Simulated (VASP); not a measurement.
# MoSeS in VASP: single point with PBEsol+D3(BJ)

Aim: the single point of MoSeS with PBEsol+D3(BJ).

Program: VASP 6.6.1. These are calculated values, not measurements. Logs are shortened: lines on timing, memory, paths and dates and some standing lists are left out, and cuts for length are marked.

### Step 1. The cell of the first run

The cell holds a slab with vacuum, 3 atoms: a = 3.176 Å, b = 3.176 Å, c = 25.130 Å, α = 90.00°, β = 90.00°, γ = 120.00°.

### Step 2. Single point, PBEsol+D3(BJ)

The input, INCAR:

```
ALGO = Normal
DIPOL = 0.5 0.5 0.611
EDIFF = 1E-6
ENCUT = 400
GGA = PS
GGA_COMPAT = F
IDIPOL = 3
ISIF = 2
ISMEAR = 0
IVDW = 12
LASPH = T
LCHARG = F
LDIPOL = T
LREAL = F
LWAVE = F
NBANDS = 20
NELM = 120
NELMDL = -8
PREC = Accurate
SIGMA = 0.04
```

The input, KPOINTS:

```
k-points
0
Gamma
  12 12 1
```

The input, POSCAR:

```
MoSeS
1.0
    3.1756113697      0.0000000000      0.0000000000
   -1.5878056849      2.7501601187      0.0000000000
    0.0000000000      0.0000000000     25.1298154914
S Mo Se
1 1 1
Direct
    0.6666666667      0.3333333333      0.5448895670
    0.3333333333      0.6666666667      0.6099984358
    0.6666666667      0.3333333333      0.6772648660
```

Potentials or basis: VASP PAW PBE potentials, release 64 (S, Mo_sv, Se).

On the command line:

```
$ cat potpaw_PBE.64/S/POTCAR potpaw_PBE.64/Mo_sv/POTCAR potpaw_PBE.64/Se/POTCAR > POTCAR
$ mpirun -np 1 vasp_std > vasp.out
```

OUTCAR:

```text
EDIFF = 1E-6
   ENCUT = 400
   GGA = PS
   ISIF = 2
   ISMEAR = 0
   IVDW = 12
   LASPH = T
   LREAL = F
   NELM = 120
   NELMDL = -8
   PREC = Accurate
 IVDW          = 12

 ion  position               nearest neighbor table
   1  0.667  0.333  0.545-   2 2.46   2 2.46   2 2.46
   2  0.333  0.667  0.610-   1 2.46   1 2.46   1 2.46   3 2.49   3 2.49   3 2.49
   3  0.667  0.333  0.677-   2 2.49   2 2.49   2 2.49

  LATTYP: Found a hexagonal cell.
 ALAT       =     3.1756113697
 C/A-ratio  =     7.9133787375

  Lattice vectors:

 A1 = (   3.1756113697,   0.0000000000,   0.0000000000)
 A2 = (  -1.5878056849,   2.7501601187,   0.0000000000)
 A3 = (   0.0000000000,   0.0000000000,  25.1298154914)

Analysis of symmetry for initial positions (statically):
=====================================================================
 Subroutine PRICEL returns:
 Original cell was already a primitive cell.

 Routine SETGRP: Setting up the symmetry group for a
 hexagonal supercell.

 Subroutine GETGRP returns: Found  6 space group operations
 (whereof  6 operations were pure point group operations)
 out of a pool of 24 trial point group operations.

The static configuration has the point symmetry C_3v.

Analysis of symmetry for dynamics (positions and initial velocities):
=====================================================================
 Subroutine PRICEL returns:
 Original cell was already a primitive cell.

 Routine SETGRP: Setting up the symmetry group for a
 hexagonal supercell.

 Subroutine GETGRP returns: Found  6 space group operations
 (whereof  6 operations were pure point group operations)
 out of a pool of 24 trial point group operations.

The dynamic configuration has the point symmetry C_3v.

 Subroutine INISYM returns: Found  6 space group operations
 (whereof  6 operations are pure point group operations),
 and found     1 'primitive' translations

----------------------------------------------------------------------------------------

                                     Primitive cell

  volume of cell :     219.4697

  direct lattice vectors                    reciprocal lattice vectors
     3.175611370  0.000000000  0.000000000     0.314899994  0.181807596  0.000000000
    -1.587805685  2.750160119  0.000000000     0.000000000  0.363615192  0.000000000
     0.000000000  0.000000000 25.129815491     0.000000000  0.000000000  0.039793368
[... 84 lines left out ...]
   IBRION =     -1    ionic relax: 0-MD 1-quasi-New 2-CG
   NFREE  =      0    steps in history (QN), initial steepest desc. (CG)
   ISIF   =      2    stress and relaxation
   ISYM   =      2    0-nonsym 1-usesym 2-fastsym
   POTIM  = 0.5000    time-step for ionic-motion
   TEBEG  =    0.0;   TEEND  =   0.0 temperature during run
   PSTRESS=    0.0 pullay stress
   NELECT =      26.0000    total number of electrons
   NUPDOWN=      -1.0000    fix difference up-down
   EMIN   =  10.00;   EMAX   =-10.00  energy-range for DOS
   EFERMI =   0.00;   METHOD = LEGACY
   ISMEAR =     0;   SIGMA  =   0.04  broadening in eV -4-tet -1-fermi 0-gaus
   EFERMI_NEDOS =   21; number of points for ismear=-14 and -15
   IALGO  =     38    algorithm
   IMIX   =      4    mixing-type and parameters
     AMIX     =   0.40;   BMIX     =  1.00
     AMIX_MAG =   1.60;   BMIX_MAG =  1.00
  volume/ion in A,a.u.               =      73.16       493.68
  Fermi-wavevector in a.u.,A,eV,Ry     =   0.804034  1.519404  8.795767  0.646471
  Thomas-Fermi vector in A             =   1.912014
   LORBIT       =      0    0 simple, 1 ext, 2 COOP (PROOUT), +10 PAW based schemes
   GGA     = PS    functional components
   LHFCALC =     F    Hartree Fock is set to
   AEXX    =    0.0000 exact exchange contribution
   IVDW    =    12    specifies the selected vdW correction
   LEPSILON=     F    determine dielectric tensor
   LRPA    =     F    only Hartree local field effects (RPA)
 non-spin polarized calculation
 Gauss-broadening in eV      SIGMA  =   0.04
  energy-cutoff  :      400.00
  volume of cell :      219.47
 maximum number of plane-waves:      4018
 NGX is ok and might be reduce to    24
   NGX = 11   NGY = 11   NGZ = 81

 dipolmoment           0.000000      0.000000      0.000018 electrons x Angstroem

 number of electron      25.9999998 magnetization

 dipolmoment           0.000000      0.000000     -0.030566 electrons x Angstroem

 Free energy of the ion-electron system (eV)
  ---------------------------------------------------
  ext. energy  EPLUGINS =         0.00000000
  ---------------------------------------------------
  free energy    TOTEN  =       -22.39028135 eV

  energy without entropy =      -22.39028135  energy(sigma->0) =      -22.39028135

 E-fermi :  -2.1734     XC(G=0):  -3.2081

 val. band max:       -2.4565480063   @ k =   0.3333   0.3333   0.0000
 cond. band min:      -0.8816018957   @ k =   0.1667   0.1667   0.0000
 fundamental gap:      1.5749461106
 Fermi energy:        -2.1733697083

 k-point     1 :       0.0000    0.0000    0.0000
  band No.  band energies     occupation
      1     -63.1790      2.00000
      2     -37.4025      2.00000
      3     -37.1202      2.00000
      4     -37.1202      2.00000
      5     -16.9055      2.00000
      6     -15.5498      2.00000
[... 426 lines left out ...]
     19       4.5792      0.00000
     20       6.8418      0.00000

------------------------ aborting loop because EDIFF is reached ----------------------------------------

 vacuum level on the upper side and lower side of the slab       (xc-potential included)        -0.320         0.299

 Edisp (eV)   -0.80601

 E8    (eV) :    -0.5398

  FORCE on cell =-STRESS in cart. coord.  units (eV):
  Direction    XX          YY          ZZ          XY          YZ          ZX
  --------------------------------------------------------------------------------------
  -------------------------------------------------------------------------------------
  Total      -0.82461    -0.82461    -2.51568     0.00000     0.00000    -0.00000
  in kB      -6.01987    -6.01987   -18.36499     0.00000     0.00000    -0.00000
  external pressure =      -10.13 kB  Pullay stress =        0.00 kB

 VOLUME and BASIS-vectors are now :
 -----------------------------------------------------------------------------
  energy-cutoff  :      400.00
  volume of cell :      219.47
      direct lattice vectors                 reciprocal lattice vectors
     3.175611370  0.000000000  0.000000000     0.314899994  0.181807596  0.000000000
    -1.587805685  2.750160119  0.000000000     0.000000000  0.363615192  0.000000000
     0.000000000  0.000000000 25.129815491     0.000000000  0.000000000  0.039793368

 POSITION                                       TOTAL-FORCE (eV/Angst)
 -----------------------------------------------------------------------------------
      1.58781      0.91672     13.69297        -0.000000      0.000000      1.583851
     -0.00000      1.83344     15.32915         0.000000     -0.000000     -1.697220
      1.58781      0.91672     17.01954        -0.000000      0.000000      0.113369
 -----------------------------------------------------------------------------------
    total drift:                                0.000000     -0.000000      0.000043

  FREE ENERGIE OF THE ION-ELECTRON SYSTEM (eV)
  ---------------------------------------------------
  free  energy   TOTEN  =       -23.1962933593 eV

  energy  without entropy=      -23.1962933593  energy(sigma->0) =      -23.19629336

 vacuum level on the upper side and lower side of the slab         2.763         3.397
```

stdout:

```text
POSCAR found type information on POSCAR S MoSe
 POSCAR found :  3 types and       3 ions
 scaLAPACK will be used
 -----------------------------------------------------------------------------
|                                                                             |
|                                                                             |
|     You enforced a specific xc type in the INCAR file but a different       |
|     I HOPE YOU KNOW WHAT YOU ARE DOING!                                     |
|                                                                             |
 -----------------------------------------------------------------------------

 LDA part: xc-table for (Slater+PW92), standard interpolation
 POSCAR, INCAR and KPOINTS ok, starting setup
 FFT: planning ... GRIDC
 FFT: planning ... GRID_SOFT
 FFT: planning ... GRID
 WAVECAR not read
 entering main loop
```

Run time: 93 s. Hardware: 1 thread of Intel Xeon 8481C, shared host; peak memory 0.32 GiB.

Results:

| Item | Value |
| --- | --- |
| Free energy | -23.1963 eV |
| Largest force | 1.697 eV/Å |
| Band gap on the k mesh | 1.57 eV (least direct gap 1.86 eV) |
| Dispersion energy per atom | -0.269 eV |

Forces in eV/Å, atoms in the order of the input:
```
S    0.000  0.000  1.584
Mo   0.000  0.000 -1.697
Se   0.000  0.000  0.113
```

Caveat: the PAW data sets were made with another functional, which shifts forces and pressure a little.
